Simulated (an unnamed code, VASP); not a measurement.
**SrO: VASP beside the unnamed code**

INCAR

```
PREC     = Accurate       # precision mode
ENCUT    = 520            # plane-wave cutoff, eV
EDIFF    = 1E-7           # SCF threshold, eV
ISMEAR   = 0              # smearing method
SIGMA    = 0.02           # smearing width, eV
LREAL    = F              # projectors in reciprocal space
LASPH    = T              # aspherical terms in the spheres
NELM     = 120            # most SCF steps
ALGO     = Normal         # electronic algorithm
ISIF     = 2              # what is computed and relaxed
LWAVE    = F              # write WAVECAR
LCHARG   = F              # write CHGCAR
GGA      = PS             # functional
IBRION   = 2              # ionic algorithm
NSW      = 60             # ionic steps
EDIFFG   = -0.002         # ionic threshold
GGA_COMPAT= F            
NELMIN   = 4
```

KPOINTS

```
Automatic mesh
0
Gamma
  6 6 6
```

Contents of POSCAR:

```
SrO
1.0
   -0.0289900622      2.5579500636      2.5579500636
    2.5579500636     -0.0289900622      2.5579500636
    2.5579500636      2.5579500636     -0.0289900622
Sr O
1 1
Direct
    0.0000000000      0.0000000000      0.0000000000
    0.5000000000      0.5000000000      0.5000000000
```

Input for the unnamed code:

```yaml
crystal:
  lattice:
    - [-0.0289900622, 2.5579500636, 2.5579500636]
    - [2.5579500636, -0.0289900622, 2.5579500636]
    - [2.5579500636, 2.5579500636, -0.0289900622]
  atoms:
    - { symbol: Sr, position: [0.0, 0.0, 0.0] }
    - { symbol: O, position: [0.5, 0.5, 0.5] }
basis:
  ecutwfc: 600.0
kpoints:
  mp_grid: { grid: [6, 6, 6] }
hamiltonian:
  xc: pbesol
  pseudopotentials: { kind: paw, paw: { folder: soft_1 } }
scf:
  occupations: { method: gaussian, width: 0.02 }
output:
  forces: true
  stress: true
  eigenvalues: true
  write_density: true
  write_potential: true
  elf: true
  volumetric_format: npy
relax:
  adjacent_minimum: "off"
  f_tol: 0.002
  max_steps: 40
```

Change from the starting cell: strained cell.

Alike in both runs: task relaxation of the atoms; functional PBEsol; k mesh 6 × 6 × 6; occupations gaussian, width 0.02 eV; no spin polarisation.

|  | VASP | unnamed code |
| --- | --- | --- |
| version | VASP 6.6.1 | unnamed code |
| potentials or method | VASP PAW PBE potentials, release 64 (Sr_sv, O) | scalar-relativistic, plane waves, PAW |
| plane-wave cutoff (eV) | 520 | 600 |
| valence electrons in the cell | 16 | 16 |

The unnamed code gave:

```
gap on the k mesh at the Fermi level, each at its own relaxed structure (eV) : 3.18
```

Estimate VASP's values.

gap on the k mesh at the Fermi level, each at its own relaxed structure (eV): 3.13.

VASP's potentials were made for PBE, not for PBEsol, and the unnamed code warns of the same on its side. The unnamed code's warnings: stress scf threshold loose.

Noted on VASP's run: the relaxation stopped at its first step, so nothing moved.

Cost of the runs:

- unnamed code: 0.95 s of wall time on 3 threads of an Intel Xeon at 2.3 GHz, started by `dft run input.yaml --threads 3 --pin off --max-ram 6144MiB --backend cpu --events-out ev --progress --plain --runs-dir out`.

Each run was timed once on a shared host, so it is rough. The unnamed code's time covers its whole relaxation. The unnamed code was a development build.
